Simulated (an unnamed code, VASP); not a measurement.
Two plane-wave programs on C

INCAR

```
SYSTEM = C
PREC = Accurate ; ENCUT = 520
EDIFF = 1E-6 ; ISMEAR = 0
SIGMA = 0.03 ; LREAL = .FALSE.
LASPH = .TRUE. ; NELM = 100
ALGO = Normal ; ISIF = 2
LWAVE = .FALSE. ; LCHARG = .FALSE.
GGA = CA ; NBANDS = 26
```

KPOINTS

```
Automatic mesh
0
G
  10 10 10
  0 0 0
```

File POSCAR:

```
C
1.0
    0.0000000000     -4.2333014983      0.0000000000
   -2.4455693354     -2.1166507492     -3.3597492418
    2.4455693354     -2.1166507492     -3.3597492418
C
8
Direct
    0.8458210110      0.5108426712      0.4891573288
    0.8332934344      0.0000000000      0.0000000000
    0.3332934344      0.7500000000      0.2500000000
    0.3332934344      0.2500000000      0.7500000000
    0.1667065656      0.5000000000      0.5000000000
    0.1667065656      0.0000000000      0.0000000000
    0.6667065656      0.7500000000      0.2500000000
    0.6667065656      0.2500000000      0.7500000000
```

Input for the unnamed code:

```yaml
crystal:
  lattice:
    - [0.0, -4.2333014983, 0.0]
    - [-2.4455693354, -2.1166507492, -3.3597492418]
    - [2.4455693354, -2.1166507492, -3.3597492418]
  atoms:
    - { symbol: C, position: [0.845821011, 0.5108426712, 0.4891573288] }
    - { symbol: C, position: [0.8332934344, 0.0, 0.0] }
    - { symbol: C, position: [0.3332934344, 0.75, 0.25] }
    - { symbol: C, position: [0.3332934344, 0.25, 0.75] }
    - { symbol: C, position: [0.1667065656, 0.5, 0.5] }
    - { symbol: C, position: [0.1667065656, 0.0, 0.0] }
    - { symbol: C, position: [0.6667065656, 0.75, 0.25] }
    - { symbol: C, position: [0.6667065656, 0.25, 0.75] }
basis:
  ecutwfc: 420
kpoints:
  mp_grid: { grid: [10, 10, 10] }
hamiltonian:
  xc: lda
scf:
  occupations: { method: gaussian, width: 0.03 }
output:
  forces: true
  stress: true
  eigenvalues: true
```

Alike in both runs: task single point; functional LDA; k mesh 10 × 10 × 10; occupations gaussian, width 0.03 eV; no spin polarisation.

|  | VASP | unnamed code |
| --- | --- | --- |
| version | VASP 6.6.1 | unnamed code |
| potentials or method | VASP PAW LDA potentials, release 64 (C) | scalar-relativistic, plane waves, PAW |
| plane-wave cutoff (eV) | 520 | 420 |
| valence electrons in the cell | 32 | 32 |

|  | VASP | unnamed code | unnamed code less VASP |
| --- | --- | --- | --- |
| gap on the k mesh at the Fermi level (eV) | none | none | - |
| pressure (GPa) | 1.5 | 0.7 | -0.79 |
| traceless stress, the component that is largest in VASP (GPa) | 2.51 | 2.05 | -0.465 |
| rms of the force components (eV/Å) | 1.061 | 1.062 | +0.0010 |

LDA's correlation is that of Perdew and Zunger in VASP and of Perdew and Wang (1992) in the unnamed code. Atom by atom the forces differ by 0.003 eV/Å (rms over components). A gap of «none» marks a metal or a gap that the smearing closes.

Time and hardware:

|  | unnamed code | VASP |
| --- | --- | --- |
| wall time | 37 s | not given |
| run on | 1 thread | 1 core |
| processor | Arm Neoverse V2 | Intel Xeon 6975P-C (Granite Rapids) |
| launch command | `dft run input.yaml --threads 1 --pin off --max-ram 2560MiB --backend cpu --events-out ev --progress --plain --runs-dir out` | `mpirun -np 1 vasp_std > vasp.out` |

Each run was timed once on a host shared with other jobs, which can slow it. A time includes anything else that the run computed. The unnamed code was a development build. These times show the scale of the cost.
